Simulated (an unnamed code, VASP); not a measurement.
## Mg2Ti3O3 in VASP and in the unnamed code

```
CELL_PARAMETERS angstrom
6.22674 0.00000 0.00000
-3.11337 5.39252 0.00000
0.00000 0.00000 5.45250
ATOMIC_POSITIONS crystal
Mg 0.33333 0.66667 0.50000
Mg 0.66667 0.33333 0.50000
Ti 0.33333 0.66667 0.00000
Ti 0.66667 0.33333 0.00000
Ti 0.00000 0.00000 0.00000
O 0.50000 0.00000 0.50000
O 0.00000 0.50000 0.50000
O 0.50000 0.50000 0.50000
```

Alike in both runs: functional PBE; k mesh 4 × 4 × 4; occupations gaussian, width 0.2 eV; collinear spin.

The unnamed code relaxed the structure, and its values are those at the end. VASP's run is a single point on that final structure, the one shown.

```csv
,VASP,unnamed code
version,VASP 6.6.1,unnamed code
potentials or method,"VASP PAW PBE potentials, release 64 (Mg, Ti_sv, O)","scalar-relativistic, plane waves, PAW"
plane-wave cutoff (eV),520,420
valence electrons in the cell,58,74
```

The unnamed code gave:

| Item | Value |
| --- | --- |
| gap on the k mesh at the Fermi level (eV) | none |
| pressure (GPa) | 0.2 |
| net moment per atom (μB) | 0.93 |
| size of the moment on the site where the two differ most (μB) | 2.16 |

Task: Estimate VASP's values.

Result: gap on the k mesh at the Fermi level (eV): none; pressure (GPa): -0.6; net moment per atom (μB): 0.53; size of the moment on the site where the two differ most (μB): 0.13.

The net moments are unlike, so the other rows may belong to different states. Site moments also hang on the region over which each program counts them. A gap of «none» marks a metal or a gap that the smearing closes. VASP's potentials hold 58 valence electrons a cell and the unnamed code's 74, so a difference there can come from the potentials and not from the codes.

Cost of the runs:

- unnamed code: 79 s of wall time on 1 thread of an Intel Xeon 6975P-C (Granite Rapids), started by `dft run input.yaml --threads 1 --pin off --max-ram 2560MiB --backend cpu --events-out ev --progress --plain --runs-dir out`.

Each time is that of a single run on a shared host, so it is rough. The unnamed code's time covers its whole relaxation, of 9 steps. The unnamed code was a development build. These times show the scale of the cost.
